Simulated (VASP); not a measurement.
# SnSe (Pnma) in VASP: relaxation of the atoms with PBE

Aim: the relaxation of the atoms of SnSe with PBE.

Program: VASP 6.6.1. These are calculated values, not measurements. Logs are shortened: lines on timing, memory, paths and dates and some standing lists are left out, and cuts for length are marked.

## (1) The cell of the first run

Symmetry: Pnma, No. 62, orthorhombic system. Conventional cell: a = 11.420 Å, b = 4.190 Å, c = 4.460 Å, α = 90.00°, β = 90.00°, γ = 90.00°. Within 3.6 Å of Sn (site symmetry m) lie 6 Se at 2.69 to 3.51 Å and 2 Sn at 3.60 Å. Within 3.6 Å of Se (site symmetry m) lie 6 Sn at 2.69 to 3.51 Å.

## (2) Relaxation of the atoms, PBE

Contents of INCAR:

```
ALGO     = Normal         # electronic algorithm
EDIFF    = 1E-6           # SCF threshold, eV
EDIFFG   = -0.01          # ionic threshold
ENCUT    = 520            # plane-wave cutoff, eV
GGA      = PE             # functional
IBRION   = 2              # ionic algorithm
ISIF     = 2              # what is computed and relaxed
ISMEAR   = 0              # smearing method
KPAR     = 2            
LASPH    = True           # aspherical terms in the spheres
LCHARG   = False          # write CHGCAR
LREAL    = False          # projectors in reciprocal space
LWAVE    = False          # write WAVECAR
NELM     = 60             # most SCF steps
NSW      = 80             # ionic steps
PREC     = Accurate       # precision mode
SIGMA    = 0.01           # smearing width, eV
```

Contents of KPOINTS:

```
k-points
0
Gamma
  2 4 4
```

Contents of POSCAR:

```
SnSe
1.0
   11.4200000000      0.0000000000      0.0000000000
    0.0000000000      4.1900000000      0.0000000000
    0.0000000000      0.0000000000      4.4600000000
Sn Se
4 4
Direct
    0.1230000000      0.2500000000      0.0910000000
    0.3770000000      0.7500000000      0.5910000000
    0.6230000000      0.2500000000      0.4090000000
    0.8770000000      0.7500000000      0.9090000000
    0.3570000000      0.2500000000      0.0160000000
    0.1430000000      0.7500000000      0.5160000000
    0.8570000000      0.2500000000      0.4840000000
    0.6430000000      0.7500000000      0.9840000000
```

Potentials or basis: VASP PAW PBE potentials, release 64 (Sn_d, Se).

On the command line:

```sh
$ cat potpaw_PBE.64/Sn_d/POTCAR potpaw_PBE.64/Se/POTCAR > POTCAR
$ mpirun -np 2 vasp_std > vasp.out
```

OUTCAR:

```text
EDIFF = 1E-6
   EDIFFG = -0.01
   ENCUT = 520
   GGA = PE
   IBRION = 2
   ISIF = 2
   ISMEAR = 0
   LASPH = True
   LREAL = False
   NELM = 60
   NSW = 80
   PREC = Accurate

 ion  position               nearest neighbor table
   1  0.123  0.250  0.091-   5 2.69   6 2.83   6 2.83   4 3.60   4 3.60
   2  0.377  0.750  0.591-   6 2.69   5 2.83   5 2.83   3 3.60   3 3.60
   3  0.623  0.250  0.409-   7 2.69   8 2.83   8 2.83   2 3.60   2 3.60
   4  0.877  0.750  0.909-   8 2.69   7 2.83   7 2.83   1 3.60   1 3.60
   5  0.357  0.250  0.016-   1 2.69   2 2.83   2 2.83
   6  0.143  0.750  0.516-   2 2.69   1 2.83   1 2.83
   7  0.857  0.250  0.484-   3 2.69   4 2.83   4 2.83
   8  0.643  0.750  0.984-   4 2.69   3 2.83   3 2.83

  LATTYP: Found a simple orthorhombic cell.
 ALAT       =     4.1900000000
 B/A-ratio  =     1.0644391408
 C/A-ratio  =     2.7255369928

  Lattice vectors:

 A1 = (   0.0000000000,   4.1900000000,   0.0000000000)
 A2 = (   0.0000000000,   0.0000000000,   4.4600000000)
 A3 = (  11.4200000000,   0.0000000000,   0.0000000000)

Analysis of symmetry for initial positions (statically):
=====================================================================
 Subroutine PRICEL returns:
 Original cell was already a primitive cell.

 Routine SETGRP: Setting up the symmetry group for a
 simple orthorhombic supercell.

 Subroutine GETGRP returns: Found  8 space group operations
 (whereof  2 operations were pure point group operations)
 out of a pool of  8 trial point group operations.

The static configuration has the point symmetry S_2 .
 The point group associated with its full space group is D_2h.

Analysis of symmetry for dynamics (positions and initial velocities):
=====================================================================
 Subroutine PRICEL returns:
 Original cell was already a primitive cell.

 Routine SETGRP: Setting up the symmetry group for a
 simple orthorhombic supercell.

 Subroutine GETGRP returns: Found  8 space group operations
 (whereof  2 operations were pure point group operations)
 out of a pool of  8 trial point group operations.

The dynamic configuration has the point symmetry S_2 .
 The point group associated with its full space group is D_2h.

 Subroutine INISYM returns: Found  8 space group operations
 (whereof  2 operations are pure point group operations),
 and found     1 'primitive' translations

----------------------------------------------------------------------------------------

[... 102 lines left out ...]
   NFREE  =      1    steps in history (QN), initial steepest desc. (CG)
   ISIF   =      2    stress and relaxation
   ISYM   =      2    0-nonsym 1-usesym 2-fastsym
   POTIM  = 0.5000    time-step for ionic-motion
   TEBEG  =    0.0;   TEEND  =   0.0 temperature during run
   PSTRESS=    0.0 pullay stress
   NELECT =      80.0000    total number of electrons
   NUPDOWN=      -1.0000    fix difference up-down
   EMIN   =  10.00;   EMAX   =-10.00  energy-range for DOS
   EFERMI =   0.00;   METHOD = LEGACY
   ISMEAR =     0;   SIGMA  =   0.01  broadening in eV -4-tet -1-fermi 0-gaus
   EFERMI_NEDOS =   21; number of points for ismear=-14 and -15
   IALGO  =     38    algorithm
   IMIX   =      4    mixing-type and parameters
     AMIX     =   0.40;   BMIX     =  1.00
     AMIX_MAG =   1.60;   BMIX_MAG =  1.00
  volume/ion in A,a.u.               =      26.68       180.02
  Fermi-wavevector in a.u.,A,eV,Ry     =   1.180411  2.230653 18.957944  1.393370
  Thomas-Fermi vector in A             =   2.316704
   LORBIT       =      0    0 simple, 1 ext, 2 COOP (PROOUT), +10 PAW based schemes
   GGA     = PE    functional components
   LHFCALC =     F    Hartree Fock is set to
   AEXX    =    0.0000 exact exchange contribution
   IVDW    =     0    specifies the selected vdW correction
   LEPSILON=     F    determine dielectric tensor
   LRPA    =     F    only Hartree local field effects (RPA)
 conjugate gradient relaxation of ions
 non-spin polarized calculation
 Gauss-broadening in eV      SIGMA  =   0.01
  energy-cutoff  :      520.00
  volume of cell :      213.41
 maximum number of plane-waves:      5772
 NGX is ok and might be reduce to    90

--------------------------------------- Ionic step        1  -------------------------------------------

 number of electron      80.0000000 magnetization

 Free energy of the ion-electron system (eV)
  ---------------------------------------------------
  ext. energy  EPLUGINS =         0.00000000
  ---------------------------------------------------
  free energy    TOTEN  =       -32.80493588 eV

  energy without entropy =      -32.80493588  energy(sigma->0) =      -32.80493588

------------------------ aborting loop because EDIFF is reached ----------------------------------------

  FORCE on cell =-STRESS in cart. coord.  units (eV):
  Direction    XX          YY          ZZ          XY          YZ          ZX
  --------------------------------------------------------------------------------------
  -------------------------------------------------------------------------------------
  Total        6.0402164      2.1198839      1.3737342      0.0000000     -0.0000000      0.0000000
  in kB       45.3469513     15.9150379     10.3133159      0.0000000     -0.0000000      0.0000000
  external PRESSURE =      23.8584350 kB  Pullay stress =       0.0000000 kB
[... 107 lines left out ...]
  FREE ENERGIE OF THE ION-ELECTRON SYSTEM (eV)
  ---------------------------------------------------
  free  energy   TOTEN  =       -32.8368820514 eV

  energy  without entropy=      -32.8368820514  energy(sigma->0) =      -32.83688205

[... ionic steps 4 to 7 ...]

--------------------------------------- Ionic step        8  -------------------------------------------

 number of electron      79.9999978 magnetization

------------------------ aborting loop because EDIFF is reached ----------------------------------------
[... 79 lines left out ...]
--------------------------------------- Ionic step       10  -------------------------------------------

 number of electron      79.9999982 magnetization

 Free energy of the ion-electron system (eV)
  ---------------------------------------------------
  ext. energy  EPLUGINS =         0.00000000
  ---------------------------------------------------
  free energy    TOTEN  =       -32.84000500 eV

  energy without entropy =      -32.84000500  energy(sigma->0) =      -32.84000500

 E-fermi :   5.2498     XC(G=0):  -9.7142

 val. band max:        5.1931796001   @ k =   0.0000   0.0000   0.5000
 cond. band min:       6.1958006128   @ k =   0.0000   0.0000   0.0000
 fundamental gap:      1.0026210127
 Fermi energy:         5.2497538884

 k-point     1 :       0.0000    0.0000    0.0000
  band No.  band energies     occupation
      1     -15.9035      2.00000
      2     -15.8903      2.00000
      3     -15.8888      2.00000
      4     -15.8852      2.00000
      5     -15.8848      2.00000
      6     -15.8815      2.00000
[... 942 lines left out ...]
  FREE ENERGIE OF THE ION-ELECTRON SYSTEM (eV)
  ---------------------------------------------------
  free  energy   TOTEN  =       -32.8400049952 eV

  energy  without entropy=      -32.8400049952  energy(sigma->0) =      -32.84000500

 reached required accuracy - stopping structural energy minimisation
```

CONTCAR:

```text
SnSe
   1.00000000000000
    11.4199999999999999    0.0000000000000000    0.0000000000000000
     0.0000000000000000    4.1900000000000004    0.0000000000000000
     0.0000000000000000    0.0000000000000000    4.4600000000000000
  Sn              Se
     4     4
Direct
     0.1186451214832620    0.2500000000000000    0.0953705733050415
     0.3813548785167380    0.7500000000000000    0.5953705733050416
     0.6186451214832619    0.2500000000000000    0.4046294266949586
     0.8813548785167381    0.7500000000000000    0.9046294266949584
     0.3581694123862978    0.2500000000000000    0.0142747642094850
     0.1418305876137022    0.7500000000000000    0.5142747642094848
     0.8581694123862978    0.2500000000000000    0.4857252357905150
     0.6418305876137022    0.7500000000000000    0.9857252357905152

  0.00000000E+00  0.00000000E+00  0.00000000E+00
  0.00000000E+00  0.00000000E+00  0.00000000E+00
  0.00000000E+00  0.00000000E+00  0.00000000E+00
  0.00000000E+00  0.00000000E+00  0.00000000E+00
  0.00000000E+00  0.00000000E+00  0.00000000E+00
  0.00000000E+00  0.00000000E+00  0.00000000E+00
  0.00000000E+00  0.00000000E+00  0.00000000E+00
  0.00000000E+00  0.00000000E+00  0.00000000E+00
```

Run time: 5.1 min. Hardware: 2 MPI ranks of Intel Xeon Platinum 8488C (Sapphire Rapids), shared host; peak memory 0.39 GiB.

What came out:

```yaml
Free_energy: -32.8400 eV
Energy_gained_by_relaxing: 4.4 meV/atom
Ionic_steps: 10
Pressure_after_relaxing: 1.7 GPa
Largest_force_after_relaxing: 0.009 eV/Å
Band_gap_on_the_k_mesh: 1.00 eV (least direct gap 1.26 eV)
```

Forces in eV/Å, atoms in the order of the input:
```
Sn   0.001  0.000  0.009
Sn  -0.001  0.000  0.009
Sn   0.001  0.000 -0.009
Sn  -0.001  0.000 -0.009
Se   0.001  0.000  0.008
Se  -0.001  0.000  0.008
Se   0.001  0.000 -0.008
Se  -0.001  0.000 -0.008
```

The path:
| step | energy change (eV) | largest force (eV/Å) | pressure (GPa) |
| --- | --- | --- | --- |
| 1 | 0.0000 | 0.2886 | 2.39 |
| 2 | -0.0226 | 0.1587 | 2.03 |
| 3 | -0.0319 | 0.0407 | 1.65 |
| 4 | -0.0319 | 0.0389 | 1.63 |
| 5 | -0.0326 | 0.0330 | 1.67 |
| 6 | -0.0338 | 0.0217 | 1.73 |
| 7 | -0.0333 | 0.0587 | 1.87 |
| 8 | -0.0341 | 0.0294 | 1.78 |
| 9 | -0.0346 | 0.0208 | 1.76 |
| 10 | -0.0351 | 0.0091 | 1.73 |

Final structure:
```yaml
crystal:
  lattice:
    - [11.42000, 0.00000, 0.00000]
    - [0.00000, 4.19000, 0.00000]
    - [0.00000, 0.00000, 4.46000]
  atoms:
    - { symbol: Sn, position: [0.11865, 0.25000, 0.09537] }
    - { symbol: Sn, position: [0.38135, 0.75000, 0.59537] }
    - { symbol: Sn, position: [0.61865, 0.25000, 0.40463] }
    - { symbol: Sn, position: [0.88135, 0.75000, 0.90463] }
    - { symbol: Se, position: [0.35817, 0.25000, 0.01427] }
    - { symbol: Se, position: [0.14183, 0.75000, 0.51427] }
    - { symbol: Se, position: [0.85817, 0.25000, 0.48573] }
    - { symbol: Se, position: [0.64183, 0.75000, 0.98573] }
```

Levels at points of the mesh, in eV from the valence-band top:
| k point | band 38 | band 39 | band 40 | band 41 | band 42 | band 43 |
| --- | --- | --- | --- | --- | --- | --- |
| (0.00, 0.00, 0.00) | -0.84 | -0.53 | -0.29 | 1.00 | 3.09 | 3.31 |
| (0.50, 0.00, 0.00) | -1.59 | -0.37 | -0.37 | 2.82 | 2.82 | 3.03 |
| (0.00, 0.50, 0.00) | -0.74 | -0.51 | -0.51 | 1.25 | 1.25 | 1.59 |
| (0.50, 0.50, 0.00) | -0.75 | -0.75 | -0.75 | 1.70 | 1.70 | 1.70 |
| (0.00, 0.00, 0.50) | -0.53 | 0.00 | 0.00 | 1.48 | 1.48 | 1.81 |
| (0.50, 0.00, 0.50) | -0.20 | -0.01 | -0.01 | 1.44 | 1.44 | 1.87 |
| (0.00, 0.50, 0.50) | -1.97 | -1.23 | -1.23 | 2.97 | 2.97 | 3.27 |
| (0.50, 0.50, 0.50) | -1.23 | -1.23 | -1.23 | 2.74 | 2.74 | 2.74 |

Caveat: spin-orbit coupling is left out, which moves the levels of the heavy elements. A k mesh can miss the band edges.
